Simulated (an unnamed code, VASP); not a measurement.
BAs: VASP beside the unnamed code

```
B As
1.0
    -0.01595    2.37592    2.37592
     2.37592   -0.01595    2.37592
     2.37592    2.37592   -0.01595
B As
1 1
Cartesian
  -0.0014 -0.0014 -0.0014
  1.1854 1.1854 1.1854
```

Change from the starting cell: shear_111 strain -1.0%.

Alike in both runs: task single point; functional HSE06; k mesh 6 × 6 × 6; no spin polarisation.

|  | VASP | unnamed code |
| --- | --- | --- |
| version | VASP 6.6.1 | unnamed code |
| potentials or method | VASP PAW PBE potentials, release 64 (B, As) | plane waves, PAW |
| plane-wave cutoff (eV) | 520 | 420 |
| occupations | gaussian, width 0.01 eV | fixed |
| valence electrons in the cell | 8 | 18 |

```csv
,VASP,unnamed code,unnamed code less VASP
gap on the k mesh at the Fermi level (eV),1.89,1.88,-0.008
pressure (GPa),0.3,0.4,+0.11
"traceless stress, the component that is largest in VASP (GPa)",1.08,1.08,-0.001
```

VASP's potentials hold 8 valence electrons a cell and the unnamed code's 18, so a difference there can come from the potentials and not from the codes. The unnamed code's warnings: stress exchange threshold loose, stress scf threshold loose.

Cost of the runs:

|  | VASP | unnamed code |
| --- | --- | --- |
| wall time | not given | 19 s |
| run on | 1 core | 2 threads |
| processor | Intel Xeon 8259CL | not recorded |
| launch command | `mpirun -np 1 vasp_std > vasp.out` | `dft run input.yaml --threads 2 --pin off --max-ram 2211MiB --backend cpu --events-out ev --progress --plain --runs-dir out` |

Each time is that of a single run on a host shared with other jobs, which can slow it. A run may also have computed things that aren't shown. The unnamed code was a development build. These times show the scale of the cost.
